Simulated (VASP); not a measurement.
# Sr (Pm-3m) in VASP: further runs

The runs below take Sr through single point, relaxation of cell and atoms, with r2SCAN, r2SCAN0.

Program: VASP 6.6.1. These are calculated values, not measurements. Logs are shortened: lines on timing, memory, paths and dates and some standing lists are left out, and cuts for length are marked.

## 1. The cell of the first run

The structure is cubic, space group Pm-3m (No. 221). Conventional cell: a = 3.718 Å, b = 3.718 Å, c = 3.718 Å, α = 90.00°, β = 90.00°, γ = 90.00°. Within 4.9 Å of Sr (site symmetry m-3m) lie 6 Sr at 3.72 Å.

This isn't the form of Sr at room conditions, which is fcc.

## 2. Single point, r2SCAN (51.41 Å³/atom)

The input, POSCAR:

```
Sr
1.0
    3.7183609875      0.0000000000      0.0000000000
    0.0000000000      3.7183609875      0.0000000000
    0.0000000000      0.0000000000      3.7183609875
Sr
1
Direct
    0.0000000000      0.0000000000      0.0000000000
```

The input, INCAR.step1:

```
SYSTEM = Sr
PREC = Accurate ; ENCUT = 550
ISMEAR = -1 ; SIGMA = 0.1
LREAL = .False. ; LASPH = .True.
NELM = 120 ; NBANDS = 11
GGA = PE ; ALGO = Normal
EDIFF = 1E-5 ; LWAVE = .True.
LCHARG = .False. ; GGA_COMPAT = .False.
```

The input, INCAR.step2:

```
SYSTEM = Sr
PREC = Accurate ; ENCUT = 550
EDIFF = 1E-6 ; ISMEAR = -1
SIGMA = 0.1 ; LREAL = .False.
LASPH = .True. ; NELM = 120
ALGO = Normal ; ISIF = 2
LWAVE = .False. ; LCHARG = .False.
METAGGA = R2SCAN ; LMIXTAU = .True.
NBANDS = 11 ; ISTART = 1
GGA_COMPAT = .False.
```

The input, KPOINTS:

```
Automatic mesh
0
Gamma
  9 9 9
  0 0 0
```

Potentials or basis: VASP PAW PBE potentials, release 64 (Sr_sv).

The run is started by

```console
cat potpaw_PBE.64/Sr_sv/POTCAR > POTCAR
cp INCAR.step1 INCAR
mpirun -np 1 vasp_std > vasp.out
cp INCAR.step2 INCAR
mpirun -np 1 vasp_std > vasp.out
```

OUTCAR:

```text
SYSTEM = Sr
   PREC = Accurate
   ENCUT = 550
   EDIFF = 1E-6
   ISMEAR = -1
   LREAL = .False.
   LASPH = .True.
   NELM = 120
   ISIF = 2
   METAGGA = R2SCAN
   ISTART = 1

 ion  position               nearest neighbor table
   1  0.000  0.000  0.000-

  LATTYP: Found a simple cubic cell.
 ALAT       =     3.7183609875

  Lattice vectors:

 A1 = (   3.7183609875,   0.0000000000,   0.0000000000)
 A2 = (   0.0000000000,   3.7183609875,   0.0000000000)
 A3 = (   0.0000000000,   0.0000000000,   3.7183609875)

Analysis of symmetry for initial positions (statically):
=====================================================================
 Subroutine PRICEL returns:
 Original cell was already a primitive cell.

 Routine SETGRP: Setting up the symmetry group for a
 simple cubic supercell.

 Subroutine GETGRP returns: Found 48 space group operations
 (whereof 48 operations were pure point group operations)
 out of a pool of 48 trial point group operations.

The static configuration has the point symmetry O_h .

Analysis of symmetry for dynamics (positions and initial velocities):
=====================================================================
 Subroutine PRICEL returns:
 Original cell was already a primitive cell.

 Routine SETGRP: Setting up the symmetry group for a
 simple cubic supercell.

 Subroutine GETGRP returns: Found 48 space group operations
 (whereof 48 operations were pure point group operations)
 out of a pool of 48 trial point group operations.

The dynamic configuration has the point symmetry O_h .

 Subroutine INISYM returns: Found 48 space group operations
 (whereof 48 operations are pure point group operations),
 and found     1 'primitive' translations

----------------------------------------------------------------------------------------

                                     Primitive cell

  volume of cell :      51.4108

  direct lattice vectors                    reciprocal lattice vectors
     3.718360988  0.000000000  0.000000000     0.268935696  0.000000000  0.000000000
     0.000000000  3.718360988  0.000000000     0.000000000  0.268935696  0.000000000
     0.000000000  0.000000000  3.718360988     0.000000000  0.000000000  0.268935696

  length of vectors
     3.718360988  3.718360988  3.718360988     0.268935696  0.268935696  0.268935696

[... 79 lines left out ...]
   LREAL  =      F    real-space projection
   EDIFFG = 0.1E-04   stopping-criterion for IOM
   NSW    =      0    number of steps for IOM
   IBRION =     -1    ionic relax: 0-MD 1-quasi-New 2-CG
   NFREE  =      0    steps in history (QN), initial steepest desc. (CG)
   ISIF   =      2    stress and relaxation
   ISYM   =      2    0-nonsym 1-usesym 2-fastsym
   POTIM  = 0.5000    time-step for ionic-motion
   TEBEG  =    0.0;   TEEND  =   0.0 temperature during run
   PSTRESS=    0.0 pullay stress
   NELECT =      10.0000    total number of electrons
   NUPDOWN=      -1.0000    fix difference up-down
   EMIN   =  10.00;   EMAX   =-10.00  energy-range for DOS
   EFERMI =   0.00;   METHOD = LEGACY
   ISMEAR =    -1;   SIGMA  =   0.10  broadening in eV -4-tet -1-fermi 0-gaus
   EFERMI_NEDOS =   21; number of points for ismear=-14 and -15
   IALGO  =     38    algorithm
   IMIX   =      4    mixing-type and parameters
     AMIX     =   0.40;   BMIX     =  1.00
     AMIX_MAG =   1.60;   BMIX_MAG =  1.00
  volume/ion in A,a.u.               =      51.41       346.94
  Fermi-wavevector in a.u.,A,eV,Ry     =   0.948542  1.792485 12.241599  0.899732
  Thomas-Fermi vector in A             =   2.076740
   LORBIT       =      0    0 simple, 1 ext, 2 COOP (PROOUT), +10 PAW based schemes
   METAGGA = R2SCAN    functional components
   LHFCALC =     F    Hartree Fock is set to
   AEXX    =    0.0000 exact exchange contribution
   IVDW    =     0    specifies the selected vdW correction
   LEPSILON=     F    determine dielectric tensor
   LRPA    =     F    only Hartree local field effects (RPA)
 non-spin polarized calculation
  energy-cutoff  :      550.00
  volume of cell :       51.41
 maximum number of plane-waves:      1519
   NGX = 15   NGY = 15   NGZ = 15

 number of electron      10.0000000 magnetization

 Free energy of the ion-electron system (eV)
  ---------------------------------------------------
  ext. energy  EPLUGINS =         0.00000000
  ---------------------------------------------------
  free energy    TOTEN  =       -14.72792072 eV

  energy without entropy =      -14.69684872  energy(sigma->0) =      -14.71238472

 E-fermi :   1.7551     XC(G=0):  -7.9623

 val. band max:        1.7477523684   @ k =   0.4444   0.0000   0.0000
 cond. band min:       1.7550853245   @ k =   0.4444   0.1111   0.0000
 fundamental gap:      0.0073329561
 Fermi energy:         1.7550696206

 k-point     1 :       0.0000    0.0000    0.0000
  band No.  band energies     occupation
      1     -36.4416      2.00000
      2     -17.6382      2.00000
      3     -17.6382      2.00000
      4     -17.6382      2.00000
      5      -1.9456      2.00000
      6       2.6467      0.00027
      7       2.6467      0.00027
      8       7.4403      0.00000
      9       7.4403      0.00000
     10       7.4403      0.00000
     11      10.2129      0.00000
[... 309 lines left out ...]
 k-point    24 :       0.4444    0.3333    0.1111
  band No.  band energies     occupation
      1     -36.3906      2.00000
      2     -17.9624      2.00000
      3     -17.8734      2.00000
      4     -17.6221      2.00000
      5       1.1812      1.99358
      6       2.4781      0.00145
      7       3.9837      0.00000
      8       4.3659      0.00000
      9       5.9460      0.00000
     10       6.1094      0.00000
     11       8.9311      0.00000

 [... further k-points ...]

------------------------ aborting loop because EDIFF is reached ----------------------------------------

  FORCE on cell =-STRESS in cart. coord.  units (eV):
  Direction    XX          YY          ZZ          XY          YZ          ZX
  --------------------------------------------------------------------------------------
  -------------------------------------------------------------------------------------
  Total        0.2244255      0.2244255      0.2244255      0.0000000      0.0000000     -0.0000000
  in kB        6.9940406      6.9940406      6.9940406      0.0000000      0.0000000     -0.0000000
  external PRESSURE =       6.9940406 kB  Pullay stress =       0.0000000 kB

 VOLUME and BASIS-vectors are now :
 -----------------------------------------------------------------------------
  energy-cutoff  :      550.00
  volume of cell :       51.41
      direct lattice vectors                 reciprocal lattice vectors
     3.718360988  0.000000000  0.000000000     0.268935696  0.000000000  0.000000000
     0.000000000  3.718360988  0.000000000     0.000000000  0.268935696  0.000000000
     0.000000000  0.000000000  3.718360988     0.000000000  0.000000000  0.268935696

 POSITION                                       TOTAL-FORCE (eV/Angst)
 -----------------------------------------------------------------------------------
      0.00000      0.00000      0.00000         0.000000      0.000000      0.000000
 -----------------------------------------------------------------------------------
    total drift:                               -0.000000      0.000000     -0.000000

  FREE ENERGIE OF THE ION-ELECTRON SYSTEM (eV)
  ---------------------------------------------------
  free  energy   TOTEN  =       -14.7279207155 eV

  energy  without entropy=      -14.6968487192  energy(sigma->0) =      -14.71238472
```

OSZICAR.step1:

```text
N       E                     dE             d eps       ncg     rms          rms(c)
DAV:   1     0.386705969430E+02    0.38671E+02   -0.48812E+03   770   0.819E+02
DAV:   2     0.489938131494E+00   -0.38181E+02   -0.37470E+02   883   0.158E+02
DAV:   3    -0.118983494382E+01   -0.16798E+01   -0.16648E+01  1160   0.251E+01
DAV:   4    -0.125349603106E+01   -0.63661E-01   -0.63506E-01  1005   0.440E+00
DAV:   5    -0.125668989149E+01   -0.31939E-02   -0.31930E-02  1121   0.593E-01    0.119E+01
DAV:   6    -0.125396002696E+01    0.27299E-02   -0.76829E-03   978   0.934E-01    0.676E+00
DAV:   7    -0.125140965577E+01    0.25504E-02   -0.16871E-02   973   0.126E+00    0.256E-01
DAV:   8    -0.125149101931E+01   -0.81364E-04   -0.11769E-03  1118   0.212E-01    0.908E-02
DAV:   9    -0.125152662214E+01   -0.35603E-04   -0.43266E-05   968   0.504E-02    0.303E-02
DAV:  10    -0.125153062804E+01   -0.40059E-05   -0.69667E-06   604   0.202E-02
   1 F= -.12515306E+01 E0= -.12325180E+01  d E =-.380252E-01
```

It took 80 s on 1 thread of Intel Xeon 8481C, shared host; peak memory 0.17 GiB.

Results:

* Free energy: -14.7279 eV
* Pressure: 0.7 GPa
* Band gap on the k mesh: zero (bands 5 and 6 overlap by 0.38 eV)

Caveat: the PAW data sets were made with another functional, which shifts forces and pressure a little.

## 3. Relaxation of cell and atoms, r2SCAN

This run uses another cell than the first one, of 60.82 Å³/atom.

The input, POSCAR:

```
Sr
1.0
    3.9327266275      0.0000000000      0.0000000000
    0.0000000000      3.9327266275      0.0000000000
    0.0000000000      0.0000000000      3.9327266275
Sr
1
Direct
    0.0000000000      0.0000000000      0.0000000000
```

The input, INCAR.step1:

```
SYSTEM = Sr
PREC     = Accurate       ! precision mode
ENCUT    = 550            ! plane-wave cutoff, eV
ISMEAR   = -1             ! smearing method
SIGMA    = 0.1            ! smearing width, eV
LREAL    = .False.        ! projectors in reciprocal space
LASPH    = .True.         ! aspherical terms in the spheres
NELM     = 120            ! most SCF steps
GGA      = PE             ! functional
ALGO     = Normal         ! electronic algorithm
EDIFF    = 1E-5           ! SCF threshold, eV
LWAVE    = .True.         ! write WAVECAR
LCHARG   = .False.        ! write CHGCAR
GGA_COMPAT= .False.      
IBRION   = 2              ! ionic algorithm
ISIF     = 3              ! what is computed and relaxed
EDIFFG   = -0.005         ! ionic threshold
NELMIN   = 4            
NSW      = 100            ! ionic steps
```

The input, INCAR.step2:

```
SYSTEM = Sr
PREC     = Accurate       ! precision mode
ENCUT    = 550            ! plane-wave cutoff, eV
EDIFF    = 1E-7           ! SCF threshold, eV
ISMEAR   = -1             ! smearing method
SIGMA    = 0.1            ! smearing width, eV
LREAL    = .False.        ! projectors in reciprocal space
LASPH    = .True.         ! aspherical terms in the spheres
NELM     = 120            ! most SCF steps
ALGO     = Normal         ! electronic algorithm
ISIF     = 3              ! what is computed and relaxed
LWAVE    = .False.        ! write WAVECAR
LCHARG   = .False.        ! write CHGCAR
METAGGA  = R2SCAN         ! meta-GGA
LMIXTAU  = .True.       
IBRION   = 2              ! ionic algorithm
NSW      = 80             ! ionic steps
EDIFFG   = -0.01          ! ionic threshold
ISTART   = 1            
GGA_COMPAT= .False.      
NELMIN   = 4
```

The input, KPOINTS:

```
Automatic mesh
0
Gamma
  8 8 8
  0 0 0
```

Potentials or basis: VASP PAW PBE potentials, release 64 (Sr_sv).

The run is started by

```console
cat potpaw_PBE.64/Sr_sv/POTCAR > POTCAR
cp INCAR.step1 INCAR
mpirun -np 1 vasp_std > vasp.out
cp INCAR.step2 INCAR
mpirun -np 1 vasp_std > vasp.out
```

Wall time 5.9 min (1 thread of Intel Xeon (Emerald Rapids), shared host); peak memory 0.19 GiB.

The run converged. Its results:

- Free energy: -14.7439 eV
- Relaxed volume: 56.12 Å³/atom
- Relaxed cell: a = 3.829 Å, b = 3.829 Å, c = 3.829 Å, α = 90.00°, β = 90.00°, γ = 90.00°
- Space group after relaxing (to 0.1 Å): Pm-3m (No. 221)
- Energy gained by relaxing: 7.8 meV/atom
- Ionic steps: 4
- Pressure after relaxing: 0.0 GPa
- Band gap on the k mesh: zero (bands 5 and 6 overlap by 0.94 eV)

The path:
```tsv
step	energy change (eV)	largest force (eV/Å)	pressure (GPa)	volume (Å³)
1	0.0000	0.0000	-0.50	60.82
2	-0.0044	0.0000	-0.34	59.16
3	-0.0077	0.0000	-0.05	56.55
4	-0.0078	0.0000	0.00	56.12
```

Final structure:
```cif
data_structure
_symmetry_space_group_name_H-M 'P 1'
_symmetry_Int_Tables_number 1
_cell_length_a 3.8286
_cell_length_b 3.8286
_cell_length_c 3.8286
_cell_angle_alpha 90.000
_cell_angle_beta 90.000
_cell_angle_gamma 90.000
_cell_volume 56.12
loop_
_atom_site_label
_atom_site_type_symbol
_atom_site_fract_x
_atom_site_fract_y
_atom_site_fract_z
_atom_site_occupancy
Sr1 Sr 0.00000 0.00000 0.00000 1
```

Levels at points of the mesh, in eV from the Fermi level:
```
           k point  band 2  band 3  band 4  band 5  band 6  band 7  band 8  band 9
(0.00, 0.00, 0.00)  -19.49  -19.49  -19.49   -3.54    0.99    0.99    5.41    5.41
(0.50, 0.00, 0.00)  -19.78  -19.46  -19.46   -1.06   -0.28    1.63    3.45    3.45
(0.50, 0.50, 0.00)  -19.74  -19.74  -19.44   -0.51    1.11    2.49    2.49    3.92
(0.50, 0.50, 0.50)  -19.70  -19.70  -19.70    0.64    0.64    0.64    4.77    5.76
```

Caveat: the PAW data sets were made with another functional, which shifts forces and pressure a little.

## 4. Single point, r2SCAN0

This run uses another cell than the first one, of 55.88 Å³/atom.

The input, POSCAR:

```
Sr
1.0
    3.8231582707      0.0000000000      0.0000000000
    0.0000000000      3.8231582707      0.0000000000
    0.0000000000      0.0000000000      3.8231582707
Sr
1
Direct
    0.0000000000      0.0000000000      0.0000000000
```

The input, INCAR.step1:

```
  PREC = Accurate
  ENCUT = 440
  EDIFF = 1E-5
  ISMEAR = -1
  SIGMA = 0.1
  LREAL = F
  LASPH = T
  NELM = 120
  ALGO = Normal
  ISIF = 2
  LWAVE = T
  NBANDS = 11
  GGA = PE
  GGA_COMPAT = F
```

The input, INCAR.step2:

```
  PREC = Accurate
  ENCUT = 440
  EDIFF = 1E-6
  ISMEAR = -1
  SIGMA = 0.1
  LREAL = F
  LASPH = T
  NELM = 120
  ALGO = Normal
  ISIF = 2
  LWAVE = F
  LCHARG = T
  METAGGA = R2SCAN
  LHFCALC = T
  AEXX = 0.25
  LMIXTAU = T
  PRECFOCK = Normal
  LELF = T
  LVHAR = T
  NBANDS = 11
  ISTART = 1
  GGA_COMPAT = F
```

The input, KPOINTS:

```
regular mesh
0
Gamma
  4 4 4
```

Potentials or basis: VASP PAW PBE potentials, release 64 (Sr_sv).

The run is started by

```console
cat potpaw_PBE.64/Sr_sv/POTCAR > POTCAR
cp INCAR.step1 INCAR
mpirun -np 1 vasp_std > vasp.out
cp INCAR.step2 INCAR
mpirun -np 1 vasp_std > vasp.out
```

OUTCAR:

```text
PREC = Accurate
   ENCUT = 440
   EDIFF = 1E-6
   ISMEAR = -1
   LREAL = F
   LASPH = T
   NELM = 120
   ISIF = 2
   METAGGA = R2SCAN
   LHFCALC = T
   AEXX = 0.25
   PRECFOCK = Normal
   ISTART = 1

 ion  position               nearest neighbor table
   1  0.000  0.000  0.000-

  LATTYP: Found a simple cubic cell.
 ALAT       =     3.8231582707

[... 311 lines left out ...]
      6       2.7667      0.00000
      7       2.7667      0.00000
      8       6.7510      0.00000
      9       7.7582      0.00000
     10       7.7582      0.00000
     11       7.7582      0.00000

------------------------ aborting loop because EDIFF is reached ----------------------------------------

  FORCE on cell =-STRESS in cart. coord.  units (eV):
  Direction    XX          YY          ZZ          XY          YZ          ZX
  --------------------------------------------------------------------------------------
  -------------------------------------------------------------------------------------
  Total        0.5144784      0.5144784      0.5144784     -0.0000000      0.0000000     -0.0000000
  in kB       14.7506409     14.7506409     14.7506409     -0.0000000      0.0000000     -0.0000000
  external PRESSURE =      14.7506409 kB  Pullay stress =       0.0000000 kB

 VOLUME and BASIS-vectors are now :
 -----------------------------------------------------------------------------
  energy-cutoff  :      440.00
  volume of cell :       55.88
      direct lattice vectors                 reciprocal lattice vectors
     3.823158271  0.000000000  0.000000000     0.261563851  0.000000000  0.000000000
     0.000000000  3.823158271  0.000000000     0.000000000  0.261563851  0.000000000
     0.000000000  0.000000000  3.823158271     0.000000000  0.000000000  0.261563851

 POSITION                                       TOTAL-FORCE (eV/Angst)
 -----------------------------------------------------------------------------------
      0.00000      0.00000      0.00000         0.000000      0.000000      0.000000
 -----------------------------------------------------------------------------------
    total drift:                               -0.000000     -0.000000     -0.000000

  FREE ENERGIE OF THE ION-ELECTRON SYSTEM (eV)
  ---------------------------------------------------
  free  energy   TOTEN  =       -11.3510821391 eV

  energy  without entropy=      -11.3214925863  energy(sigma->0) =      -11.33628736
```

OUTCAR.step1:

```text
PREC = Accurate
   ENCUT = 440
   EDIFF = 1E-5
   ISMEAR = -1
   LREAL = F
[... 339 lines left out ...]

 POSITION                                       TOTAL-FORCE (eV/Angst)
 -----------------------------------------------------------------------------------
      0.00000      0.00000      0.00000         0.000000      0.000000      0.000000
 -----------------------------------------------------------------------------------
    total drift:                               -0.000000      0.000000     -0.000000

  FREE ENERGIE OF THE ION-ELECTRON SYSTEM (eV)
  ---------------------------------------------------
  free  energy   TOTEN  =        -1.2138043079 eV

  energy  without entropy=       -1.1400241567  energy(sigma->0) =       -1.17691423
```

OSZICAR.step1:

```text
N       E                     dE             d eps       ncg     rms          rms(c)
DAV:   1     0.308887960512E+02    0.30889E+02   -0.42210E+03   220   0.682E+02
DAV:   2     0.100922738180E+00   -0.30788E+02   -0.30421E+02   265   0.140E+02
DAV:   3    -0.117541958107E+01   -0.12763E+01   -0.12212E+01   329   0.209E+01
DAV:   4    -0.121591377237E+01   -0.40494E-01   -0.40407E-01   305   0.364E+00
DAV:   5    -0.121658622187E+01   -0.67245E-03   -0.67223E-03   337   0.357E-01    0.113E+01
DAV:   6    -0.121529064122E+01    0.12956E-02   -0.62262E-03   292   0.857E-01    0.641E+00
DAV:   7    -0.121380595671E+01    0.14847E-02   -0.13158E-02   286   0.114E+00    0.249E-01
DAV:   8    -0.121377213209E+01    0.33825E-04   -0.74692E-04   286   0.169E-01    0.564E-02
DAV:   9    -0.121380015820E+01   -0.28026E-04   -0.83157E-05   312   0.512E-02    0.246E-02
DAV:  10    -0.121380430794E+01   -0.41497E-05   -0.79737E-06   166   0.235E-02
   1 F= -.12138043E+01 E0= -.11769142E+01  d E =-.737802E-01
```

It took 2.1 min on 1 thread of Intel Xeon 8481C, shared host; peak memory 0.17 GiB.

Results:

```yaml
Free_energy: -11.3511 eV
Pressure: 1.5 GPa
Band_gap_on_the_k_mesh: zero (bands 5 and 6 overlap by 2.19 eV)
```

Levels at points of the mesh, in eV from the Fermi level:
| k point | band 3 | band 4 | band 5 | band 6 | band 7 | band 8 |
| --- | --- | --- | --- | --- | --- | --- |
| (0.00, 0.00, 0.00) | -21.13 | -21.13 | -4.50 | 1.87 | 1.87 | 6.66 |
| (0.50, 0.00, 0.00) | -21.10 | -21.10 | -1.49 | -0.72 | 2.56 | 4.48 |
| (0.50, 0.50, 0.00) | -21.40 | -21.07 | -0.63 | 1.76 | 3.05 | 3.05 |
| (0.50, 0.50, 0.50) | -21.36 | -21.36 | 1.47 | 1.47 | 1.47 | 5.45 |

Caveat: the k points lie up to 0.41 Å⁻¹ apart, too coarse for converged energies and pressures of a metal; the PAW data sets were made with another functional, which shifts forces and pressure a little.

## 5. The runs side by side

| task | level | cell | k mesh | cutoff (eV) | grid for exact exchange (PRECFOCK) | share of exact exchange | gap on the mesh (eV) | pressure (GPa) |
| --- | --- | --- | --- | --- | --- | --- | --- | --- |
| single point | r2SCAN | a = 3.718 Å, 1 atom | 9 × 9 × 9 | 550 | - | - | none | 0.7 |
| relaxation of cell and atoms | r2SCAN | relaxed from a = 3.933 Å, 1 atom | 8 × 8 × 8 | 550 | - | - | none | 0.0 |
| single point | r2SCAN0 | a = 3.823 Å, 1 atom | 4 × 4 × 4 | 440 | Normal | 0.25 | none | 1.5 |

Alike in all rows: potentials or basis VASP PAW PBE potentials, release 64 (Sr_sv); no spin polarisation; smearing fermi-dirac 0.1 eV.

Caveats: some runs use coarse meshes; the PAW data sets were made with another functional, which shifts forces and pressure a little.

Total energies depend on the potentials used, so only differences within one code and one set of settings carry meaning.

The gap in the log of VASP goes by the Fermi energy; the results here count the filled bands.